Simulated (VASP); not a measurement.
**K3Pd: relaxation of cell and atoms with PBE**

Crystal: K3Pd.

```xyz
8
Lattice="8.0916 0.0000 0.0000 -4.0458 7.0075 0.0000 0.0000 0.0000 5.5899" Properties=species:S:1:pos:R:3 pbc="T T T"
K     4.0458    4.3971    1.3975
K    -1.7851    5.7023    4.1925
K     2.2607    1.3052    1.3975
K     0.0000    2.6104    4.1925
K     5.8309    1.3052    1.3975
K     1.7851    5.7023    4.1925
Pd    0.0000    4.6717    1.3975
Pd    4.0458    2.3358    4.1925
```

| Quantity | Value |
| --- | --- |
| Program | VASP 6.6.1 |
| Task | relaxation of cell and atoms |
| Functional | PBE |
| Potentials or basis | VASP PAW PBE potentials, release 64 (K_sv, Pd) |
| Cutoff | 600 eV |
| k mesh | 6 × 6 × 8 |
| Occupations | gaussian, width 0.1 eV |
| Spin | no spin polarisation |
| Dipole correction | no |
| Further INCAR settings | ALGO = Fast; EDIFF = 1e-07; IBRION = 2; EDIFFG = -0.01; NSW = 100; ISIF = 3 |

- Relaxed volume: 41.68 Å³/atom
- Relaxed cell: a = 8.407 Å, b = 8.407 Å, c = 5.448 Å, α = 90.00°, β = 90.00°, γ = 120.00°
- Space group after relaxing (to 0.1 Å): P6_3/mmc (No. 194)
- Energy gained by relaxing: 2.5 meV/atom
- Ionic steps: 10
- Pressure after relaxing: 0.0 GPa
- Largest force after relaxing: 0.006 eV/Å
- Band gap on the k mesh: zero (bands 37 and 38 overlap by 0.42 eV)

Forces on the atoms (eV/Å):
```
K    0.000 -0.006  0.000
K    0.005 -0.003  0.000
K    0.005  0.003  0.000
K    0.000  0.006  0.000
K   -0.005  0.003  0.000
K   -0.005 -0.003  0.000
Pd   0.000  0.000  0.000
Pd   0.000  0.000  0.000
```

Step by step:
```
step  energy change (eV)  largest force (eV/Å)  pressure (GPa)  volume (Å³)
   1              0.0000                0.0283            0.29       316.96
   2             -0.0056                0.0159            0.18       320.25
   3             -0.0104                0.0083           -0.01       327.01
   4             -0.0105                0.0101           -0.04       327.54
   5             -0.0117                0.0148           -0.02       327.68
   6             -0.0143                0.0286            0.00       328.07
   7             -0.0149                0.0556            0.05       328.75
   8             -0.0154                0.0440            0.03       328.49
   9             -0.0171                0.0349            0.02       329.74
  10             -0.0197                0.0059            0.00       333.46
```

Final structure:
```cif
data_structure
_symmetry_space_group_name_H-M 'P 1'
_symmetry_Int_Tables_number 1
_cell_length_a 8.4067
_cell_length_b 8.4067
_cell_length_c 5.4484
_cell_angle_alpha 90.000
_cell_angle_beta 90.000
_cell_angle_gamma 120.000
_cell_volume 333.46
loop_
_atom_site_label
_atom_site_type_symbol
_atom_site_fract_x
_atom_site_fract_y
_atom_site_fract_z
_atom_site_occupancy
K1 K 0.81189 0.62377 0.25000 1
K2 K 0.18811 0.81189 0.75000 1
K3 K 0.37623 0.18811 0.25000 1
K4 K 0.18811 0.37623 0.75000 1
K5 K 0.81189 0.18811 0.25000 1
K6 K 0.62377 0.81189 0.75000 1
Pd1 Pd 0.33333 0.66667 0.25000 1
Pd2 Pd 0.66667 0.33333 0.75000 1
```

Levels at points of the mesh, in eV from the Fermi level:
| k point | band 35 | band 36 | band 37 | band 38 | band 39 | band 40 |
| --- | --- | --- | --- | --- | --- | --- |
| (0.00, 0.00, 0.00) | -1.34 | -0.95 | 0.14 | 0.62 | 0.62 | 0.74 |
| (0.50, 0.00, 0.00) | -1.28 | -1.27 | -0.55 | -0.13 | 1.28 | 1.47 |
| (0.00, 0.00, 0.50) | -1.29 | -1.29 | 0.20 | 0.20 | 1.58 | 1.58 |
| (0.50, 0.00, 0.50) | -1.09 | -1.09 | -0.22 | -0.22 | 0.79 | 0.79 |

Run time: 65 min on 2 MPI ranks on AMD EPYC 9R45 96-Core Processor (Zen 5), with other jobs on the host, peak memory 0.86 GiB a rank.
